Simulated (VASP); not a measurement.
# PmHf (P-6m2) in VASP: single point with PBE

Aim: the single point of PmHf with PBE.

Program: VASP 6.6.1. These are calculated values, not measurements. Logs are shortened: lines on timing, memory, paths and dates and some standing lists are left out, and cuts for length are marked.

## (1) The cell of the first run

It takes space group P-6m2 (No. 187, hexagonal). Conventional cell: a = 3.375 Å, b = 3.375 Å, c = 5.553 Å, α = 90.00°, β = 90.00°, γ = 120.00°. Within 4.4 Å of Hf (site symmetry -6m2) lie 6 Hf at 3.37 Å and 6 Pm at 3.39 Å. Pm (site symmetry -6m2) has 6 Pm at 3.37 Å and 6 Hf at 3.39 Å within 4.4 Å.

## (2) Single point, PBE, collinear spin, ferromagnetic start

The input, INCAR:

```
PREC = Accurate
ENCUT = 600
EDIFF = 1E-6
ISMEAR = -1
SIGMA = 0.05
LREAL = False
LASPH = True
NELM = 200
ALGO = Normal
ISIF = 2
LWAVE = False
LCHARG = True
ISPIN = 2
MAGMOM = 0 5.5
LORBIT = 11
LMAXMIX = 6
GGA = PE
LELF = True
LVHAR = True
NBANDS = 24
GGA_COMPAT = False
```

The input, KPOINTS:

```
regular mesh
0
Gamma
  9 9 5
```

The input, POSCAR:

```
PmHf
1.0
    3.3746633477      0.0000000000      0.0000000000
   -1.6873316738      2.9225441883      0.0000000000
    0.0000000000      0.0000000000      5.5527590000
Hf Pm
1 1
Direct
    0.3333333333      0.6666666667      0.5000000000
    0.0000000000      0.0000000000      0.0000000000
```

Potentials or basis: VASP PAW PBE potentials, release 64 (Hf_pv, Pm).

Launch:

```console
cat potpaw_PBE.64/Hf_pv/POTCAR potpaw_PBE.64/Pm/POTCAR > POTCAR
mpirun -np 1 vasp_std > vasp.out
```

OUTCAR:

```text
PREC = Accurate
   ENCUT = 600
   EDIFF = 1E-6
   ISMEAR = -1
   LREAL = False
   LASPH = True
   NELM = 200
   ISIF = 2
   ISPIN = 2
   LORBIT = 11
   GGA = PE

 ion  position               nearest neighbor table
   1  0.333  0.667  0.500-   2 3.39   2 3.39   2 3.39   2 3.39   2 3.39   2 3.39
   2  0.000  0.000  0.000-   1 3.39   1 3.39   1 3.39   1 3.39   1 3.39   1 3.39

  LATTYP: Found a hexagonal cell.
 ALAT       =     3.3746633477
 C/A-ratio  =     1.6454260552

  Lattice vectors:

 A1 = (   3.3746633477,   0.0000000000,   0.0000000000)
 A2 = (  -1.6873316738,   2.9225441883,   0.0000000000)
 A3 = (   0.0000000000,   0.0000000000,   5.5527590000)

Analysis of symmetry for initial positions (statically):
=====================================================================
 Subroutine PRICEL returns:
 Original cell was already a primitive cell.

 Routine SETGRP: Setting up the symmetry group for a
 hexagonal supercell.

 Subroutine GETGRP returns: Found 12 space group operations
 (whereof 12 operations were pure point group operations)
 out of a pool of 24 trial point group operations.

The static configuration has the point symmetry D_3h.

Analysis of symmetry for dynamics (positions and initial velocities):
=====================================================================
 Subroutine PRICEL returns:
 Original cell was already a primitive cell.

 Routine SETGRP: Setting up the symmetry group for a
 hexagonal supercell.

 Subroutine GETGRP returns: Found 12 space group operations
 (whereof 12 operations were pure point group operations)
 out of a pool of 24 trial point group operations.

The dynamic configuration has the point symmetry D_3h.

Analysis of structural, dynamic, and magnetic symmetry:
=====================================================================
 Subroutine PRICEL returns:
 Original cell was already a primitive cell.

 Routine SETGRP: Setting up the symmetry group for a
 hexagonal supercell.

 Subroutine GETGRP returns: Found 12 space group operations
 (whereof 12 operations were pure point group operations)
 out of a pool of 24 trial point group operations.

The overall configuration has the point symmetry D_3h.

 Subroutine INISYM returns: Found 12 space group operations
 (whereof 12 operations are pure point group operations),
 and found     1 'primitive' translations

----------------------------------------------------------------------------------------

                                     Primitive cell

  volume of cell :      54.7647

  direct lattice vectors                    reciprocal lattice vectors
     3.374663348  0.000000000  0.000000000     0.296325854  0.171083812  0.000000000
    -1.687331674  2.922544188  0.000000000     0.000000000  0.342167624  0.000000000
     0.000000000  0.000000000  5.552759000     0.000000000  0.000000000  0.180090654

  length of vectors
     3.374663348  3.374663348  5.552759000     0.342167624  0.342167624  0.180090654

  position of ions in fractional coordinates (direct lattice)
     0.333333333  0.666666667  0.500000000
     0.000000000  0.000000000  0.000000000

  ion indices of the primitive-cell ions
   primitive index   ion index
                 1           1
                 2           2

----------------------------------------------------------------------------------------

 KPOINTS: regular mesh

Automatic generation of k-mesh.
 Grid dimensions read from file:
 generate k-points for:    9    9    5

 Generating k-lattice:

  Cartesian coordinates                     Fractional coordinates (reciprocal lattice)
     0.032925095  0.019009312  0.000000000     0.111111111  0.000000000  0.000000000
     0.000000000  0.038018625  0.000000000     0.000000000  0.111111111  0.000000000
     0.000000000  0.000000000  0.036018131     0.000000000  0.000000000  0.200000000

  Length of vectors
     0.038018625  0.038018625  0.036018131

  Shift w.r.t. Gamma in fractional coordinates (k-lattice)
     0.000000000  0.000000000  0.000000000

 Subroutine IBZKPT returns following result:
 ===========================================

 Found     36 irreducible k-points:

 Following reciprocal coordinates:
            Coordinates               Weight
  0.000000  0.000000  0.000000      1.000000
  0.111111  0.000000  0.000000      6.000000
  0.222222 -0.000000  0.000000      6.000000
  0.333333  0.000000  0.000000      6.000000
  0.444444 -0.000000  0.000000      6.000000
  0.111111  0.111111  0.000000      6.000000
[... 16 lines left out ...]
  0.333333  0.222222  0.200000     24.000000
  0.333333  0.333333  0.200000      4.000000
 [... further k-points ...]
   k-points           NKPTS =     36   k-points in BZ     NKDIM =     36   number of bands    NBANDS=     24
   number of dos      NEDOS =    301   number of ions     NIONS =      2
   total plane-waves  NPLWV =  37632
   dimension x,y,z NGX =    28 NGY =   28 NGZ =   48
   dimension x,y,z NGXF=    56 NGYF=   56 NGZF=   96
   ions per type =               1   1
   NGX,Y,Z   is equivalent  to a cutoff of  13.79, 13.79, 14.37 a.u.
   NGXF,Y,Z  is equivalent  to a cutoff of  27.59, 27.59, 28.74 a.u.
 SYSTEM =  unknown system
   PREC   = accura    normal or accurate (medium, high low for compatibility)
   ISTART =      0    job   : 0-new  1-cont  2-samecut
   ICHARG =      2    charge: 1-file 2-atom 10-const
   ISPIN  =      2    spin polarized calculation?
   LNONCOLLINEAR =      F non collinear calculations
   LSORBIT =      F    spin-orbit coupling
   LASPH  =      T    aspherical Exc in radial PAW
   ENCUT  =  600.0 eV  44.10 Ry    6.64 a.u.   6.74  6.74 11.09*2*pi/ulx,y,z
   NELM   =    200;   NELMIN=  2; NELMDL= -5     # of ELM steps
   EDIFF  = 0.1E-05   stopping-criterion for ELM
   LREAL  =      F    real-space projection
   EDIFFG = 0.1E-04   stopping-criterion for IOM
   NSW    =      0    number of steps for IOM
   IBRION =     -1    ionic relax: 0-MD 1-quasi-New 2-CG
   NFREE  =      0    steps in history (QN), initial steepest desc. (CG)
   ISIF   =      2    stress and relaxation
   ISYM   =      2    0-nonsym 1-usesym 2-fastsym
   POTIM  = 0.5000    time-step for ionic-motion
   TEBEG  =    0.0;   TEEND  =   0.0 temperature during run
   PSTRESS=    0.0 pullay stress
   NELECT =      25.0000    total number of electrons
   NUPDOWN=      -1.0000    fix difference up-down
   EMIN   =  10.00;   EMAX   =-10.00  energy-range for DOS
   EFERMI =   0.00;   METHOD = LEGACY
   ISMEAR =    -1;   SIGMA  =   0.05  broadening in eV -4-tet -1-fermi 0-gaus
   EFERMI_NEDOS =   21; number of points for ismear=-14 and -15
   IALGO  =     38    algorithm
   IMIX   =      4    mixing-type and parameters
     AMIX     =   0.40;   BMIX     =  1.00
     AMIX_MAG =   1.60;   BMIX_MAG =  1.00
  volume/ion in A,a.u.               =      27.38       184.79
  Fermi-wavevector in a.u.,A,eV,Ry     =   1.260534  2.382065 21.618937  1.588947
  Thomas-Fermi vector in A             =   2.394039
   LORBIT       =     11    0 simple, 1 ext, 2 COOP (PROOUT), +10 PAW based schemes
   GGA     = PE    functional components
   LHFCALC =     F    Hartree Fock is set to
   AEXX    =    0.0000 exact exchange contribution
   IVDW    =     0    specifies the selected vdW correction
   LEPSILON=     F    determine dielectric tensor
   LRPA    =     F    only Hartree local field effects (RPA)
 spin polarized calculation
  energy-cutoff  :      600.00
  volume of cell :       54.76
 maximum number of plane-waves:      1844
 NGX is ok and might be reduce to    28

 number of electron      25.0000001 magnetization       5.1209105

 Free energy of the ion-electron system (eV)
  ---------------------------------------------------
  ext. energy  EPLUGINS =         0.00000000
  ---------------------------------------------------
  free energy    TOTEN  =       -17.24660446 eV

  energy without entropy =      -17.19525678  energy(sigma->0) =      -17.22093062

 E-fermi :   5.5701     XC(G=0): -10.6263

 val. band max:        5.5600425843   @ k =   0.3333   0.2222   0.2000
 cond. band min:       5.5722566933   @ k =   0.2222  -0.0000   0.4000
 fundamental gap:      0.0122141091
 Fermi energy:         5.5701287635

 spin component 1

 k-point     1 :       0.0000    0.0000    0.0000
  band No.  band energies     occupation
      1     -32.9067      1.00000
      2     -25.4064      1.00000
      3     -25.1089      1.00000
      4     -25.1089      1.00000
      5     -13.3044      1.00000
      6     -12.5693      1.00000
[... 16 lines left out ...]
     23       8.5373      0.00000
     24       8.5373      0.00000
[... 598 lines left out ...]
      2     -25.3519      1.00000
      3     -25.3299      1.00000
      4     -25.3275      1.00000
      5     -13.6777      1.00000
      6     -13.6537      1.00000
[... 16 lines left out ...]
     23      10.2095      0.00000
     24      11.2325      0.00000

 [... further k-points ...]

 spin component 2

 k-point     1 :       0.0000    0.0000    0.0000
  band No.  band energies     occupation
      1     -30.7904      1.00000
      2     -25.3738      1.00000
      3     -25.1080      1.00000
      4     -25.1080      1.00000
      5     -11.8049      1.00000
      6     -10.9184      1.00000
[... 16 lines left out ...]
     23       9.1718      0.00000
     24       9.2369      0.00000
[... 598 lines left out ...]
      2     -25.3279      1.00000
      3     -25.3279      1.00000
      4     -25.3202      1.00000
      5     -12.0988      1.00000
      6     -12.0840      1.00000
[... 16 lines left out ...]
     23      10.7426      0.00000
     24      11.7223      0.00000

 [... further k-points ...]
[... 5 lines left out ...]
  --------------------------------------------------------------------------------------
  -------------------------------------------------------------------------------------
  Total       -1.0396862     -1.0396862     -0.3626361     -0.0000000     -0.0000000      0.0000000
  in kB      -30.4167292    -30.4167292    -10.6091673     -0.0000000     -0.0000000      0.0000000
  external PRESSURE =     -23.8142085 kB  Pullay stress =       0.0000000 kB

 VOLUME and BASIS-vectors are now :
 -----------------------------------------------------------------------------
  energy-cutoff  :      600.00
  volume of cell :       54.76
      direct lattice vectors                 reciprocal lattice vectors
     3.374663348  0.000000000  0.000000000     0.296325854  0.171083812  0.000000000
    -1.687331674  2.922544188  0.000000000     0.000000000  0.342167624  0.000000000
     0.000000000  0.000000000  5.552759000     0.000000000  0.000000000  0.180090654

 POSITION                                       TOTAL-FORCE (eV/Angst)
 -----------------------------------------------------------------------------------
     -0.00000      1.94836      2.77638         0.000000     -0.000000      0.000000
      0.00000      0.00000      0.00000        -0.000000      0.000000      0.000000
 -----------------------------------------------------------------------------------
    total drift:                                0.000000     -0.000000     -0.000000

  FREE ENERGIE OF THE ION-ELECTRON SYSTEM (eV)
  ---------------------------------------------------
  free  energy   TOTEN  =       -17.2466044642 eV

  energy  without entropy=      -17.1952567840  energy(sigma->0) =      -17.22093062

 total charge

# of ion       s       p       d       f       tot
--------------------------------------------------
    1        0.392   6.262   1.419   0.000   8.074
    2        2.053   5.490   0.607   4.327  12.476
--------------------------------------------------
tot          2.445  11.752   2.026   4.327  20.550

 magnetization (x)

# of ion       s       p       d       f       tot
--------------------------------------------------
    1       -0.002   0.040   0.015   0.000   0.053
    2       -0.001   0.033   0.188   4.276   4.495
--------------------------------------------------
tot         -0.003   0.072   0.203   4.276   4.548
```

Wall time 6 min (1 thread of Intel Xeon 8481C, shared host); peak memory 0.29 GiB.

What came out:

| Property | Result |
| --- | --- |
| Free energy | -17.2466 eV |
| Pressure | -2.4 GPa |
| Net moment | 5.12 μB per cell |
| Site moments | Hf +0.05; Pm +4.50 μB |
| Valence electrons inside the program's atomic spheres | Hf 8.07; Pm 12.48 |

Levels at points of the mesh, in eV from the Fermi level:
Spin up:
| k point | band 11 | band 12 | band 13 | band 14 | band 15 | band 16 | band 17 | band 18 | band 19 | band 20 |
| --- | --- | --- | --- | --- | --- | --- | --- | --- | --- | --- |
| (0.00, 0.00, 0.00) | -0.43 | -0.30 | -0.24 | -0.11 | -0.11 | 0.09 | 1.45 | 1.50 | 1.50 | 1.59 |
Spin down:
| k point | band 6 | band 7 | band 8 | band 9 | band 10 | band 11 | band 12 | band 13 | band 14 | band 15 |
| --- | --- | --- | --- | --- | --- | --- | --- | --- | --- | --- |
| (0.00, 0.00, 0.00) | -16.49 | -16.49 | -5.44 | -1.67 | 1.45 | 1.45 | 1.77 | 1.80 | 2.45 | 2.46 |

Caveat: the magnetic or orbital state may not be the lowest; spin-orbit coupling is left out, which moves the levels of the heavy elements; semilocal functionals describe open f shells poorly, which spoils levels, moments and volumes.
